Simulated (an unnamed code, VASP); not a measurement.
# AlAs: VASP beside the unnamed code

The input INCAR:

```
PREC     = Accurate       # precision mode
ENCUT    = 500            # plane-wave cutoff, eV
EDIFF    = 1E-6           # SCF threshold, eV
ISMEAR   = -1             # smearing method
SIGMA    = 0.05           # smearing width, eV
LREAL    = False          # projectors in reciprocal space
LASPH    = True           # aspherical terms in the spheres
NELM     = 120            # most SCF steps
ALGO     = Normal         # electronic algorithm
ISIF     = 2              # what is computed and relaxed
LWAVE    = False          # write WAVECAR
LCHARG   = False          # write CHGCAR
GGA      = B5             # functional
ALDAX    = 1.0          
AGGAX    = 1.0          
AGGAC    = 1.0          
ALDAC    = 0.0          
IVDW     = 13             # dispersion correction
VDW_S6   = 1.0          
VDW_S8   = 2.34076671   
VDW_A1   = 0.44488865   
VDW_A2   = 4.0933009    
NBANDS   = 11             # bands
GGA_COMPAT= False
```

Contents of KPOINTS:

```
Automatic mesh
0
Gamma
  8 8 8
```

Contents of POSCAR:

```
AlAs
1.0
    0.0000000000      2.8114034545      2.8114034545
    2.8114034545      0.0000000000      2.8114034545
    2.8114034545      2.8114034545      0.0000000000
As Al
1 1
Direct
    0.7500000000      0.7500000000      0.7500000000
    0.0000000000      0.0000000000      0.0000000000
```

File input.yaml:

```yaml
crystal:
  lattice:
    - [0.0, 2.8114034545, 2.8114034545]
    - [2.8114034545, 0.0, 2.8114034545]
    - [2.8114034545, 2.8114034545, 0.0]
  atoms:
    - { symbol: As, position: [0.75, 0.75, 0.75] }
    - { symbol: Al, position: [0.0, 0.0, 0.0] }
hamiltonian:
  xc: blyp
  pseudopotentials: { kind: paw }
  dispersion: d4
kpoints:
  mp_grid: { grid: [8, 8, 8] }
scf:
  occupations: { method: fermi_dirac, width: 0.05 }
output:
  forces: true
  stress: true
  eigenvalues: true
```

Alike in both runs: task single point; functional BLYP; dispersion D4; k mesh 8 × 8 × 8; occupations fermi-dirac, width 0.05 eV; no spin polarisation.

|  | VASP | unnamed code |
| --- | --- | --- |
| version | VASP 6.6.1 | unnamed code |
| potentials or method | VASP PAW PBE potentials, release 64 (As, Al) | unnamed-code PAW |
| plane-wave cutoff (eV) | 500 | 420 |
| valence electrons in the cell | 8 | 18 |

VASP gave:

```
gap on the k mesh at the Fermi level (eV) : 1.66
least direct gap on the mesh (eV)         : 2.28
pressure (GPa)                            : 2.0
```

Problem. Which values does the unnamed code return?

Solution. gap on the k mesh at the Fermi level (eV): 1.67; least direct gap on the mesh (eV): 2.24; pressure (GPa): 1.5.

VASP's potentials were made for PBE, not for BLYP. VASP's potentials hold 8 valence electrons a cell and the unnamed code's 18, so a difference there can come from the potentials and not from the codes.

Cost of the runs:

|  | VASP | unnamed code |
| --- | --- | --- |
| wall time | not given | 3.6 s |
| run on | 1 core | 2 threads |
| processor | Intel Xeon 8259CL | Intel Xeon at 2.5 GHz (Skylake/Cascade Lake) |
| launch command | `mpirun -np 1 vasp_std > vasp.out` | `dft run input.yaml --threads 2 --pin off --max-ram 5120MiB --backend cpu --events-out ev --progress --plain --runs-dir out` |

Each time is that of a single run on a shared host, so it is rough. A run may also have computed things that aren't shown. The unnamed code was a development build.
